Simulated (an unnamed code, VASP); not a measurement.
**TiO2: VASP beside the unnamed code**

```
Ti O
1.0
    -1.83085    1.83085    5.31423
     1.83085   -1.83085    5.31423
     1.83085    1.83085   -5.31423
Ti O
2 4
Direct
  0.00000 0.00000 0.00000
  0.75000 0.25000 0.50000
  0.21038 0.21038 0.00000
  0.96038 0.46038 0.50000
  0.53962 0.03962 0.50000
  0.78962 0.78962 0.00000
```

Alike in both runs: task single point; functional PBE; k mesh 8 × 8 × 8; occupations gaussian, width 0.05 eV; no spin polarisation; Hubbard terms Ti d U = 4.0 eV.

|  | VASP | unnamed code |
| --- | --- | --- |
| version | VASP 6.6.1 | unnamed code |
| potentials or method | VASP PAW PBE potentials, release 64 (Ti_sv, O) | scalar-relativistic, plane waves, PAW |
| plane-wave cutoff (eV) | 600 | 520 |
| valence electrons in the cell | 48 | 48 |

```tsv
	VASP	unnamed code	unnamed code less VASP
gap on the k mesh at the Fermi level (eV)	2.64	2.53	-0.115
least direct gap on the mesh (eV)	3.05	3.00	-0.047
pressure (GPa)	8.7	4.4	-4.31
traceless stress, the component that is largest in VASP (GPa)	-20.63	-17.40	+3.229
rms of the force components (eV/Å)	0.704	0.692	-0.0120
```

The programs project onto different local orbitals, so the same U acts differently, and such runs can settle in different states. Atom by atom the forces differ by 0.012 eV/Å (rms over components).

Time and hardware:

|  | VASP | unnamed code |
| --- | --- | --- |
| wall time | not given | 18 s |
| run on | 1 core | 2 threads |
| processor | virtual AMD Turin | Intel Xeon at 2.5 GHz (Skylake/Cascade Lake) |
| launch command | `mpirun -np 1 vasp_std > vasp.out` | `dft run input.yaml --threads 2 --pin off --max-ram 4096MiB --backend cpu --events-out ev --progress --plain --runs-dir out` |

Each run was timed once on a shared host, so it is rough. A time includes anything else that the run computed. The unnamed code was a development build. These times show the scale of the cost.
